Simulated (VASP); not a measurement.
A run of VASP 6.6.1 is set up as follows.

POSCAR

```
LiCl
1.0
    3.1605596008      0.0000000000      0.0000000000
    0.0000000000      3.2711235777      0.0000000000
    0.0000000000      0.0000000000      3.2711235777
Li Cl
1 1
Direct
    0.0000000000      0.0000000000      0.0000000000
    0.5000000000      0.5000000000      0.5000000000
```

The input INCAR.step1:

```
PREC = Accurate ; ENCUT = 520
EDIFF = 1E-5 ; ISMEAR = 0
SIGMA = 0.01 ; LREAL = F
LASPH = T ; NELM = 60
ALGO = Normal ; ISIF = 2
LWAVE = T ; LCHARG = F
NBANDS = 12 ; GGA = PE
```

The input INCAR.step2:

```
PREC = Accurate ; ENCUT = 520
EDIFF = 1E-6 ; ISMEAR = 0
SIGMA = 0.01 ; LREAL = F
LASPH = T ; NELM = 60
ALGO = Normal ; ISIF = 2
LWAVE = F ; LCHARG = F
GGA = PE ; LHFCALC = T
HFSCREEN = 0.2079 ; PRECFOCK = Normal
NBANDS = 12 ; ISTART = 1
```

The input KPOINTS:

```
Automatic mesh
0
Gamma
  6 6 6
```

Potentials or basis: VASP PAW PBE potentials, release 64 (Li_sv, Cl).

Launch:

```bash
$ cat potpaw_PBE.64/Li_sv/POTCAR potpaw_PBE.64/Cl/POTCAR > POTCAR
$ cp INCAR.step1 INCAR
$ mpirun -np 1 vasp_std > vasp.out
$ cp INCAR.step2 INCAR
$ mpirun -np 1 vasp_std > vasp.out
```

Task: What does it give for the band gap on the k mesh?

Result: 5.62 eV (least direct gap 6.08 eV).

Caveat: the cell differs from its parent crystal (uniaxial x strain -3.4%); the structure was generated, so it needn't be the stable form of LiCl. A k mesh can miss the band edges.

Time and hardware: the HSE06 single point behind this (2 atoms in its input) took 16 min of wall time on one MPI rank of Intel Xeon Platinum 8488C (Sapphire Rapids). The host was shared with other jobs.
